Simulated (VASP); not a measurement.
A run of VASP 6.6.1:

INCAR

```
SYSTEM = BP
PREC = Accurate ; ENCUT = 500
EDIFF = 1E-8 ; ISMEAR = 0
SIGMA = 0.01 ; LREAL = .False.
LASPH = .True. ; NELM = 120
ALGO = Normal ; ISIF = 2
LWAVE = .False. ; LCHARG = .False.
GGA = PE ; IBRION = 8
NSW = 1 ; GGA_COMPAT = .False.
```

File KPOINTS:

```
regular mesh
0
Gamma
  10 10 10
  0 0 0
```

File POSCAR:

```
BP
1.0
    0.0000000000      2.2741519222      2.2741519222
    2.2741519222      0.0000000000      2.2741519222
    2.2741519222      2.2741519222      0.0000000000
B P
1 1
Direct
    0.0000000000      0.0000000000      0.0000000000
    0.2500000000      0.2500000000      0.2500000000
```

Potentials or basis: VASP PAW PBE potentials, release 64 (B, P).

Run with:

```bash
$ cat potpaw_PBE.64/B/POTCAR potpaw_PBE.64/P/POTCAR > POTCAR
$ mpirun -np 1 vasp_std > vasp.out
```

Hardware: 1 thread of Intel Xeon 8481C (shared host).

Problem. Estimate the wall time of this run.

Solution. It took 54 s on 1 thread of Intel Xeon 8481C, with other jobs on the host, peak memory 0.2 GiB. Counts: scf iterations 42, k points 47.
